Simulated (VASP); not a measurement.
# TaAl14O24 (a cell with a defect) in VASP: further runs

Runs on TaAl14O24 (a cell with a defect). Level: PBE. Tasks: single point.

Everything below comes from runs of VASP 6.6.1. Logs are shortened: lines on timing, memory, paths and dates and some standing lists are left out, and cuts for length are marked.

### 1 The cell of the first run

The cell holds a defect, 39 atoms: a = 5.181 Å, b = 10.361 Å, c = 10.361 Å, α = 55.29°, β = 55.29°, γ = 55.29°.

### 2 Single point, PBE

File INCAR:

```
  PREC = Accurate
  ENCUT = 520
  EDIFF = 1E-6
  ISMEAR = -1
  SIGMA = 0.01
  LREAL = Auto
  LASPH = True
  NELM = 120
  ALGO = Normal
  ISIF = 2
  LWAVE = False
  LCHARG = False
  GGA = PE
  NELECT = 198.0
  NBANDS = 124
  GGA_COMPAT = False
```

File KPOINTS:

```
Automatic mesh
0
Gamma
  1 1 1
  0.25 0.25 0.25
```

File POSCAR:

```
TaAl14O24
1.0
    2.4039417600      1.3879164200      4.3742070900
   -4.8078835200      2.7758328500      8.7484141900
    0.0000000000     -5.5516656900      8.7484141900
Ta Al O
1 14 24
Direct
    0.6863054105      0.3493939130      0.3590597419
    0.1475052479      0.0750927147      0.0743988927
    0.3777061307      0.1647615915      0.1691829500
    0.6415563481      0.3306740045      0.8124715367
    0.8474874392      0.4227825898      0.9315379965
    0.1780106985      0.0684220719      0.5753406968
    0.3317870898      0.1699814143      0.6882533922
    0.6518319173      0.8124562399      0.3263411455
    0.8554340843      0.9305478595      0.4208184461
    0.1513823227      0.5799723050      0.0723248139
    0.3279550786      0.6877181810      0.1652804777
    0.6565864630      0.8211891160      0.8229072341
    0.8486610489      0.9244880241      0.9251412312
    0.1328000525      0.5770715078      0.5839123972
    0.3549635840      0.6717579096      0.6744727922
    0.4512827290      0.0286969094      0.3739208463
    0.9649897997      0.1242135495      0.2787704314
    0.1115039147      0.3704072508      0.1985448675
    0.7569751401      0.2205340762      0.0274784125
    0.2983382319      0.2644528989      0.4789853574
    0.5659411186      0.4802617366      0.1221048446
    0.4404121637      0.0251797265      0.8783751144
    0.9433771556      0.1211665668      0.7837816655
    0.0463576389      0.3747936190      0.7232537390
    0.7598755315      0.1914560781      0.5609860125
    0.2565635273      0.2741311789      0.9687054957
    0.5229706168      0.4746404308      0.6313869029
    0.3793713492      0.5599138618      0.3730361537
    0.9422921918      0.6377718049      0.2583897901
    0.0514839494      0.8811087869      0.2180252201
    0.7470687171      0.7234028595      0.0250865899
    0.2409188051      0.7818972237      0.4728874740
    0.5612719839      0.9693015942      0.1236282672
    0.4427661785      0.5289622961      0.8748171519
    0.9323394603      0.6246954092      0.7818443196
    0.0618841976      0.8716642135      0.7224850119
    0.7443187690      0.7221713998      0.5273907867
    0.2526787569      0.7846269569      0.9619380157
    0.5650140074      0.9612495287      0.6286398411
```

Potentials or basis: VASP PAW PBE potentials, release 64 (Ta_pv, Al, O).

On the command line:

```console
> cat potpaw_PBE.64/Ta_pv/POTCAR potpaw_PBE.64/Al/POTCAR potpaw_PBE.64/O/POTCAR > POTCAR
> mpirun -np 1 vasp_std > vasp.out
```

OUTCAR:

```text
PREC = Accurate
   ENCUT = 520
   EDIFF = 1E-6
   ISMEAR = -1
   LREAL = Auto
   LASPH = True
   NELM = 120
   ISIF = 2
   GGA = PE
   NELECT = 198.0

 ion  position               nearest neighbor table
   1  0.686  0.349  0.359-  28 1.86  25 1.87  18 1.90  20 2.07  17 2.29  21 2.29   7 2.83  11 2.93
                             3 2.97  14 3.19   6 3.26  10 3.27
   2  0.148  0.075  0.074-  30 1.84  19 1.85  22 1.87  26 1.96  33 2.00  17 2.01   3 2.62   9 2.77
                             5 2.79  13 2.81   3 3.18   7 3.18  11 3.21
   3  0.378  0.165  0.169-  19 1.84  18 1.86  16 1.88  33 1.90  17 1.94  26 2.00   2 2.62   8 2.82
                             4 2.86   1 2.97   2 3.18   6 3.35
   4  0.642  0.331  0.812-  27 1.79  26 1.88  23 1.89  24 1.97  34 2.01  19 2.11  15 2.73   5 2.75
                             7 2.76   3 2.86   5 3.23  13 3.30
   5  0.847  0.423  0.932-  21 1.86  26 1.88  35 1.88  19 1.95  34 2.00  24 2.02   4 2.75   2 2.79
                            14 2.79  10 2.80   4 3.23  12 3.26
   6  0.178  0.068  0.575-  25 1.83  16 1.87  39 1.89  36 1.91  20 1.98  23 2.01   7 2.56   9 2.72
                            13 2.82   1 3.26  15 3.28   3 3.35
   7  0.332  0.170  0.688-  22 1.84  20 1.87  24 1.87  25 1.90  23 1.90  39 2.05   6 2.56   4 2.76
                            12 2.80   1 2.83   2 3.18  14 3.34
   8  0.652  0.812  0.326-  29 1.78  32 1.86  33 1.91  37 1.96  30 2.04  16 2.09  11 2.71   9 2.75
                            15 2.78   3 2.82   9 3.24  13 3.27
   9  0.855  0.931  0.421-  32 1.85  17 1.87  39 1.88  16 1.96  30 1.98  37 2.05   6 2.72   8 2.75
                             2 2.77  14 2.84   8 3.24  12 3.28
  10  0.151  0.580  0.072-  18 1.85  29 1.86  34 1.88  31 1.91  38 1.98  21 2.02  11 2.53  13 2.77
                             5 2.80   1 3.27  15 3.28
  11  0.328  0.688  0.165-  30 1.86  28 1.86  29 1.90  31 1.92  38 1.92  21 1.95  10 2.53   8 2.71
                            12 2.76   1 2.93   2 3.21
[... 15 lines left out ...]
  23  0.943  0.121  0.784-  13 1.86   4 1.89   7 1.90   6 2.01
  24  0.046  0.375  0.723-   7 1.87  14 1.89   4 1.97   5 2.02
  25  0.760  0.191  0.561-   6 1.83   1 1.87   7 1.90
  26  0.257  0.274  0.969-   4 1.88   5 1.88   2 1.96   3 2.00
  27  0.523  0.475  0.631-   4 1.79  14 1.88  15 1.92
  28  0.379  0.560  0.373-  14 1.86   1 1.86  11 1.86
  29  0.942  0.638  0.258-   8 1.78  10 1.86  11 1.90
  30  0.051  0.881  0.218-   2 1.84  11 1.86   9 1.98   8 2.04
  31  0.747  0.723  0.025-  10 1.91  11 1.92  12 1.95  13 1.97
  32  0.241  0.782  0.473-   9 1.85   8 1.86  15 1.98  14 2.00
  33  0.561  0.969  0.124-  13 1.86   3 1.90   8 1.91   2 2.00
  34  0.443  0.529  0.875-  15 1.88  10 1.88   5 2.00   4 2.01
  35  0.932  0.625  0.782-  12 1.83   5 1.88  14 1.92  15 2.02
  36  0.062  0.872  0.722-  15 1.89   6 1.91  13 1.98  12 1.98
  37  0.744  0.722  0.527-  15 1.86  14 1.88   8 1.96   9 2.05
  38  0.253  0.785  0.962-  12 1.86  13 1.86  11 1.92  10 1.98
  39  0.565  0.961  0.629-  12 1.83   9 1.88   6 1.89   7 2.05

  LATTYP: Found a base centered monoclinic cell.
 ALAT       =    14.1357249055
 B/A-ratio  =     0.6802457681
 C/A-ratio  =     0.3664920511
 COS(beta)  =    -0.1016821385

  Lattice vectors:

 A1 = (   7.2118252800,  -1.3879164300,  -4.3742071000)
 A2 = (   2.4039417600,   6.9395821100,  -4.3742071000)
 A3 = (   2.4039417600,   1.3879164200,   4.3742070900)

Analysis of symmetry for initial positions (statically):
=====================================================================
 Subroutine PRICEL returns:
 Original cell was already a primitive cell.

 Routine SETGRP: Setting up the symmetry group for a
 base centered monoclinic supercell.

 Subroutine GETGRP returns: Found  1 space group operations
 (whereof  1 operations were pure point group operations)
 out of a pool of  4 trial point group operations.

The static configuration has the point symmetry C_1 .

Analysis of symmetry for dynamics (positions and initial velocities):
=====================================================================
 Subroutine PRICEL returns:
 Original cell was already a primitive cell.

 Routine SETGRP: Setting up the symmetry group for a
 base centered monoclinic supercell.

 Subroutine GETGRP returns: Found  1 space group operations
 (whereof  1 operations were pure point group operations)
 out of a pool of  4 trial point group operations.

The dynamic configuration has the point symmetry C_1 .

 Subroutine INISYM returns: Found  1 space group operations
 (whereof  1 operations are pure point group operations),
 and found     1 'primitive' translations

----------------------------------------------------------------------------------------

                                     Primitive cell

  volume of cell :     350.2659

  direct lattice vectors                    reciprocal lattice vectors
     2.403941760  1.387916420  4.374207090     0.207991728  0.120084080  0.076204287
[... 65 lines left out ...]
   NGXF,Y,Z  is equivalent  to a cutoff of  25.67, 25.67, 25.67 a.u.
 SYSTEM =  unknown system
   PREC   = accura    normal or accurate (medium, high low for compatibility)
   ISTART =      0    job   : 0-new  1-cont  2-samecut
   ICHARG =      2    charge: 1-file 2-atom 10-const
   ISPIN  =      1    spin polarized calculation?
   LNONCOLLINEAR =      F non collinear calculations
   LSORBIT =      F    spin-orbit coupling
   LASPH  =      T    aspherical Exc in radial PAW
   ENCUT  =  520.0 eV  38.22 Ry    6.18 a.u.   9.63 19.27 19.27*2*pi/ulx,y,z
   NELM   =    120;   NELMIN=  2; NELMDL= -5     # of ELM steps
   EDIFF  = 0.1E-05   stopping-criterion for ELM
   LREAL  =      T    real-space projection
   EDIFFG = 0.1E-04   stopping-criterion for IOM
   NSW    =      0    number of steps for IOM
   IBRION =     -1    ionic relax: 0-MD 1-quasi-New 2-CG
   NFREE  =      0    steps in history (QN), initial steepest desc. (CG)
   ISIF   =      2    stress and relaxation
   ISYM   =      2    0-nonsym 1-usesym 2-fastsym
   POTIM  = 0.5000    time-step for ionic-motion
   TEBEG  =    0.0;   TEEND  =   0.0 temperature during run
   PSTRESS=    0.0 pullay stress
   NELECT =     198.0000    total number of electrons
   NUPDOWN=      -1.0000    fix difference up-down
   EMIN   =  10.00;   EMAX   =-10.00  energy-range for DOS
   EFERMI =   0.00;   METHOD = LEGACY
   ISMEAR =    -1;   SIGMA  =   0.01  broadening in eV -4-tet -1-fermi 0-gaus
   EFERMI_NEDOS =   21; number of points for ismear=-14 and -15
   IALGO  =     38    algorithm
   IMIX   =      4    mixing-type and parameters
     AMIX     =   0.40;   BMIX     =  1.00
     AMIX_MAG =   1.60;   BMIX_MAG =  1.00
  volume/ion in A,a.u.               =       8.98        60.61
  Fermi-wavevector in a.u.,A,eV,Ry     =   1.353622  2.557974 24.929839  1.832291
  Thomas-Fermi vector in A             =   2.480862
   LORBIT       =      0    0 simple, 1 ext, 2 COOP (PROOUT), +10 PAW based schemes
   GGA     = PE    functional components
   LHFCALC =     F    Hartree Fock is set to
   AEXX    =    0.0000 exact exchange contribution
   IVDW    =     0    specifies the selected vdW correction
   LEPSILON=     F    determine dielectric tensor
   LRPA    =     F    only Hartree local field effects (RPA)
 non-spin polarized calculation
  energy-cutoff  :      520.00
  volume of cell :      350.27
 maximum number of plane-waves:      9444
 NGX is ok and might be reduce to    40
   NGX = 19   NGY = 39   NGZ = 39

 number of electron     198.0000000 magnetization

 Free energy of the ion-electron system (eV)
  ---------------------------------------------------
  ext. energy  EPLUGINS =         0.00000000
  ---------------------------------------------------
  free energy    TOTEN  =      -288.37061037 eV

  energy without entropy =     -288.37061037  energy(sigma->0) =     -288.37061037

 E-fermi :   6.4220     XC(G=0): -11.5178

 val. band max:        6.0753170658   @ k =   0.2500   0.2500   0.2500
 cond. band min:       9.7502949652   @ k =   0.2500   0.2500   0.2500
 fundamental gap:      3.6749778994
 Fermi energy:         6.4219564433

 k-point     1 :       0.2500    0.2500    0.2500
  band No.  band energies     occupation
      1     -28.9715      2.00000
      2     -28.9224      2.00000
      3     -28.7196      2.00000
      4     -13.6433      2.00000
      5     -12.7302      2.00000
      6     -12.6583      2.00000
[... 103 lines left out ...]
    110      14.9462      0.00000
    111      15.0586      0.00000
 [bands above 111 left out]

------------------------ aborting loop because EDIFF is reached ----------------------------------------

  FORCE on cell =-STRESS in cart. coord.  units (eV):
  Direction    XX          YY          ZZ          XY          YZ          ZX
  --------------------------------------------------------------------------------------
  -------------------------------------------------------------------------------------
  Total       28.1577529     24.2283861     16.3008992     -1.0920503     -1.9755134      1.1159993
  in kB      128.7984800    110.8248696     74.5631599     -4.9952288     -9.0363434      5.1047755
  external PRESSURE =     104.7288365 kB  Pullay stress =       0.0000000 kB

 VOLUME and BASIS-vectors are now :
 -----------------------------------------------------------------------------
  energy-cutoff  :      520.00
  volume of cell :      350.27
      direct lattice vectors                 reciprocal lattice vectors
     2.403941760  1.387916420  4.374207090     0.207991728  0.120084080  0.076204287
    -4.807883520  2.775832850  8.748414190    -0.103995864  0.060042040  0.038102144
     0.000000000 -5.551665690  8.748414190    -0.000000000 -0.120084080  0.038102144

 POSITION                                       TOTAL-FORCE (eV/Angst)
 -----------------------------------------------------------------------------------
     -0.03001     -0.07099      9.19989        -0.071063     -0.184251     -4.567338
     -0.00644      0.00013      1.95303         0.025857      0.092524      0.040505
      0.11583      0.04233      4.57365        -0.023600      0.110540      0.212828
     -0.04758     -2.70225     12.80701        -0.079710      0.030374      0.019145
      0.00462     -2.82177     15.55524        -0.045310      0.143966     -0.074732
      0.09896     -2.75711      6.41056        -0.208018      0.037950     -0.037223
[... 31 lines left out ...]
     -3.16497     -2.81167     16.38494         0.082566      0.053096      0.036470
     -3.26332     -0.03754     16.38050        -0.100388      0.036310      0.039310
 -----------------------------------------------------------------------------------
    total drift:                               -0.003604     -0.009722     -0.010715

  FREE ENERGIE OF THE ION-ELECTRON SYSTEM (eV)
  ---------------------------------------------------
  free  energy   TOTEN  =      -288.3706103690 eV

  energy  without entropy=     -288.3706103690  energy(sigma->0) =     -288.37061037
```

Wall time 2.9 min (1 thread of Intel Xeon (Emerald Rapids), shared host); peak memory 0.55 GiB.

What came out:

```
Free energy   : -288.3706 eV
Largest force : 4.572 eV/Å
```

Forces on the atoms (eV/Å):
```
Ta  -0.071 -0.184 -4.567
Al   0.026  0.093  0.041
Al  -0.024  0.111  0.213
Al  -0.080  0.030  0.019
Al  -0.045  0.144 -0.075
Al  -0.208  0.038 -0.037
Al   0.155 -0.090  0.327
Al   0.049 -0.037 -0.020
Al   0.104 -0.160 -0.132
Al  -0.081 -0.470 -0.023
Al  -0.235 -0.018  0.184
Al   0.036  0.014 -0.029
Al   0.088  0.010  0.050
Al   0.320  0.186  0.118
Al   0.141 -0.077  0.067
O   -0.070  0.010  0.081
O   -0.282 -0.105  0.126
O   -0.073 -0.413  0.061
O    0.032  0.003  0.064
O    0.508  0.495  0.601
O    0.291 -0.327  0.163
O    0.034  0.017  0.075
O    0.016  0.189  0.042
O    0.042 -0.001  0.039
O   -0.156  0.331  0.397
O    0.003 -0.076  0.013
O   -0.318 -0.260  0.614
O    0.287  0.191  0.300
O   -0.040  0.395  0.509
O   -0.133  0.083  0.212
O   -0.037 -0.035  0.005
O   -0.054  0.063  0.054
O   -0.123 -0.005  0.048
O   -0.023 -0.237  0.251
O   -0.092 -0.088 -0.009
O   -0.025  0.027  0.000
O    0.054  0.066  0.143
O    0.083  0.053  0.036
O   -0.100  0.036  0.039
```

Levels at points of the mesh, in eV from the Fermi level:
```tsv
k point	band 95	band 96	band 97	band 98	band 99	band 100	band 101	band 102	band 103	band 104
(0.25, 0.25, 0.25)	-1.23	-1.16	-0.83	-0.59	-0.35	3.33	3.37	3.70	5.77	6.32
```

Caveat: the k points lie up to 1.22 Å⁻¹ apart, too coarse for converged energies, forces and pressures; the cell carries a net charge on a neutralising background, which shifts energy and pressure; the cell is charged against a uniform background, so pressure and absolute levels hang on convention; spin-orbit coupling is left out, which moves the levels of the heavy elements.

### 3 Single point, PBE

File INCAR:

```
PREC     = Accurate       # precision mode
ENCUT    = 520            # plane-wave cutoff, eV
EDIFF    = 1E-6           # SCF threshold, eV
ISMEAR   = -1             # smearing method
SIGMA    = 0.01           # smearing width, eV
LREAL    = Auto         
LASPH    = True           # aspherical terms in the spheres
NELM     = 120            # most SCF steps
ALGO     = Normal         # electronic algorithm
ISIF     = 2              # what is computed and relaxed
LWAVE    = False          # write WAVECAR
LCHARG   = True           # write CHGCAR
GGA      = PE             # functional
LELF     = True           # ELF
LVHAR    = True         
NELECT   = 198.0        
NBANDS   = 124            # bands
GGA_COMPAT= False
```

KPOINTS is that of step 2.

File POSCAR:

```
TaAl14O24
1.0
    2.4039417600      1.3879164200      4.3742070900
   -4.8078835200      2.7758328500      8.7484141900
    0.0000000000     -5.5516656900      8.7484141900
Ta Al O
1 14 24
Direct
    0.6425300329      0.3354602277      0.3377759201
    0.1519409278      0.0764464833      0.0723456435
    0.3752558313      0.1694344561      0.1704893537
    0.6422351147      0.3286559027      0.8164961858
    0.8518502356      0.4271498251      0.9198841776
    0.1457701101      0.0770643194      0.5741197590
    0.3421873727      0.1676262689      0.6872501950
    0.6485243149      0.8153944933      0.3269792440
    0.8483857756      0.9216573423      0.4282216637
    0.1326271841      0.5707258032      0.0877122841
    0.3261469874      0.6948887281      0.1669045395
    0.6566016787      0.8210966964      0.8216038230
    0.8561295550      0.9226389457      0.9262785078
    0.1727951114      0.5710319772      0.5729015132
    0.3602755219      0.6709047202      0.6792797081
    0.4421169584      0.0276108563      0.3758112476
    0.9506392171      0.1207873051      0.2782106846
    0.0853246127      0.3654150721      0.2098075042
    0.7590413068      0.2210812577      0.0243928182
    0.2738128151      0.2609328394      0.4785834692
    0.5622156189      0.4723042758      0.1197215501
    0.4459519664      0.0251007288      0.8780597603
    0.9423208818      0.1232259278      0.7812014284
    0.0570131354      0.3745942846      0.7196340718
    0.7432494422      0.2053413646      0.5445144641
    0.2517937483      0.2753453015      0.9700618200
    0.5275119807      0.4790968333      0.6374058878
    0.4144449797      0.5476546714      0.3658280187
    0.9536890089      0.6422685638      0.2582883386
    0.0512731674      0.8845310369      0.2193169266
    0.7462155861      0.7219172908      0.0282886076
    0.2458973083      0.7807954200      0.4724438870
    0.5596328712      0.9725042231      0.1238538972
    0.4381109905      0.5286139283      0.8815551608
    0.9335966700      0.6259150637      0.7808333454
    0.0580416623      0.8734463509      0.7223647075
    0.7561742250      0.7208309705      0.5270742522
    0.2565636189      0.7844802786      0.9635846477
    0.5561757276      0.9651212017      0.6285492815
```

Potentials or basis: VASP PAW PBE potentials, release 64 (Ta_pv, Al, O).

On the command line:

```console
> cat potpaw_PBE.64/Ta_pv/POTCAR potpaw_PBE.64/Al/POTCAR potpaw_PBE.64/O/POTCAR > POTCAR
> mpirun -np 1 vasp_std > vasp.out
```

Run time: 2.9 min. Hardware: 1 thread of Intel Xeon 8481C, shared host; peak memory 0.55 GiB.

Results (log left out):

| Property | Result |
| --- | --- |
| Free energy | -289.8581 eV |
| Largest force | 0.143 eV/Å |

Forces in eV/Å, atoms in the order of the input:
```
Ta   0.030  0.061 -0.008
Al  -0.001 -0.003 -0.007
Al   0.001 -0.004  0.011
Al   0.017 -0.002 -0.006
Al  -0.001 -0.003  0.014
Al  -0.017  0.005 -0.008
Al  -0.006 -0.012  0.017
Al  -0.002 -0.010 -0.006
Al   0.002  0.004  0.010
Al   0.010 -0.017 -0.008
Al   0.013  0.003  0.020
Al  -0.004 -0.002 -0.007
Al   0.001 -0.003  0.011
Al   0.003  0.013 -0.015
Al  -0.010  0.011  0.013
O   -0.003 -0.002 -0.002
O    0.053  0.004 -0.033
O    0.032  0.070  0.037
O    0.002  0.004 -0.003
O   -0.031 -0.109 -0.087
O   -0.029  0.061 -0.044
O    0.001 -0.002  0.001
O   -0.002 -0.007  0.003
O    0.004  0.001 -0.002
O    0.053 -0.067  0.049
O   -0.001  0.003  0.000
O    0.001 -0.006 -0.011
O   -0.104 -0.005  0.063
O   -0.006  0.004 -0.008
O    0.002  0.003 -0.001
O    0.000 -0.001 -0.004
O   -0.005  0.002  0.005
O    0.005  0.001 -0.001
O   -0.008  0.002  0.006
O    0.001  0.002  0.002
O    0.001  0.003 -0.002
O    0.001 -0.007  0.003
O   -0.003  0.002 -0.001
O   -0.001  0.003  0.000
```

Levels at points of the mesh, in eV from the Fermi level:
```csv
k point,band 95,band 96,band 97,band 98,band 99,band 100,band 101,band 102,band 103,band 104
"(0.25, 0.25, 0.25)",-1.19,-1.16,-1.09,-0.55,-0.26,3.50,3.82,4.02,5.92,7.81
```

Caveat: the k points lie up to 1.22 Å⁻¹ apart, too coarse for converged energies, forces and pressures; the cell carries a net charge on a neutralising background, which shifts energy and pressure; the cell is charged against a uniform background, so pressure and absolute levels hang on convention; spin-orbit coupling is left out, which moves the levels of the heavy elements.
